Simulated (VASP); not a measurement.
**InAs: single point with PBEsol**

The system is InAs.

```
CELL_PARAMETERS angstrom
0.00000 3.05000 3.05000
3.05000 0.00000 3.05000
3.05000 3.05000 0.00000
ATOMIC_POSITIONS crystal
In 0.00000 0.00000 0.00000
As 0.25000 0.25000 0.25000
```

| Property | Result |
| --- | --- |
| Program | VASP 6.6.1 |
| Task | single point |
| Functional | PBEsol |
| Potentials or basis | VASP PAW PBE potentials, release 64 (In_d, As) |
| Cutoff | 500 eV |
| k mesh | 6 × 6 × 6 |
| Occupations | gaussian, width 0.1 eV |
| Spin | no spin polarisation |
| Dipole correction | no |
| Further INCAR settings | ALGO = Normal; EDIFF = 1e-06; NBANDS = 16 |

The pressure is -0.2 GPa. The band gap on the k mesh is zero (filled and empty bands touch).

Levels at points of the mesh, in eV from the Fermi level:
```tsv
k point	band 5	band 6	band 7	band 8	band 9	band 10	band 11	band 12	band 13	band 14
(0.00, 0.00, 0.00)	-14.20	-11.75	-0.45	-0.03	-0.03	-0.03	3.81	3.81	3.81	7.20
(0.50, 0.00, 0.00)	-14.19	-10.35	-5.72	-0.99	-0.99	0.78	4.57	4.57	6.65	8.74
(0.50, 0.50, 0.00)	-14.18	-9.83	-5.81	-2.29	-2.29	1.45	1.94	8.88	9.00	9.00
```

It took 14 s on 1 thread of Intel(R) Xeon(R) Processor (Emerald Rapids), on a shared host, peak memory 0.18 GiB.

Caveat: semilocal functionals underestimate gaps, and a narrow one can read as zero; the PAW data sets were made with another functional, which shifts forces and pressure a little; spin-orbit coupling is left out, which moves the levels of the heavy elements.
